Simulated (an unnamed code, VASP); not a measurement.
## BaTiO3 in VASP and in the unnamed code

Contents of INCAR:

```
SYSTEM = BaTiO3
  PREC = Accurate
  ENCUT = 1340
  EDIFF = 1E-6
  ISMEAR = 0
  SIGMA = 0.01
  LREAL = .FALSE.
  LASPH = .TRUE.
  NELM = 120
  ALGO = Normal
  ISIF = 2
  LWAVE = .FALSE.
  LCHARG = .FALSE.
  GGA = PS
  IVDW = 13
  NBANDS = 28
  GGA_COMPAT = .FALSE.
```

KPOINTS

```
regular mesh
0
G
  4 4 4
  0 0 0
```

Contents of POSCAR:

```
BaTiO3
1.0
    2.8574700000      1.5884900000      2.3664400000
   -2.7608700000      1.5870200000      2.2496700000
    0.0470200000     -3.3027700000      2.3976500000
Ba Ti O
1 1 3
Direct
    0.9816000000      0.0107500000      0.9878300000
    0.4865663823      0.4900900124      0.5048691149
    0.5041000000      0.4895800000      0.0208700000
    0.0283200000      0.5017200000      0.5090800000
    0.5217800000      0.0261100000      0.4997500000
```

Input for the unnamed code:

```yaml
crystal:
  lattice:
    - [2.85747, 1.58849, 2.36644]
    - [-2.76087, 1.58702, 2.24967]
    - [0.04702, -3.30277, 2.39765]
  atoms:
    - { symbol: Ba, position: [0.9816, 0.01075, 0.98783] }
    - { symbol: Ti, position: [0.4865663822721359, 0.49009001240033223, 0.5048691149414098] }
    - { symbol: O, position: [0.5041, 0.48958, 0.02087] }
    - { symbol: O, position: [0.02832, 0.50172, 0.50908] }
    - { symbol: O, position: [0.52178, 0.02611, 0.49975] }
basis:
  ecutwfc: 540.0
  xc_grid: 2
kpoints:
  mp_grid:
    grid: [4, 4, 4]
hamiltonian:
  xc: pbesol
  dispersion: d4
scf:
  convergence:
    dr2_threshold: 1.0e-09
  occupations:
    method: fixed
output:
  forces: true
  stress: true
```

Alike in both runs: task single point; functional PBEsol; dispersion D4; k mesh 4 × 4 × 4; no spin polarisation.

|  | VASP | unnamed code |
| --- | --- | --- |
| version | VASP 6.6.1 | unnamed code |
| potentials or method | VASP PAW PBE potentials, release 64 (Ba_sv, Ti_sv, O_h), cutoff 1340 eV | plane waves, PAW |
| occupations | gaussian, width 0.01 eV | fixed |
| valence electrons in the cell | 40 | 40 |

VASP gave:

```
pressure (GPa)                                                : 0.2
traceless stress, the component that is largest in VASP (GPa) : 4.51
rms of the force components (eV/Å)                            : 0.493
```

Question: Which values does the unnamed code return?

Answer: Pressure (GPa): -1.5; traceless stress, the component that is largest in VASP (GPa): 4.44; rms of the force components (eV/Å): 0.477.

VASP's potentials were made for PBE, not for PBEsol. Atom by atom the forces differ by 0.033 eV/Å (rms over components). The unnamed code's warnings: stress scf threshold loose.

Spin-orbit coupling is off throughout.
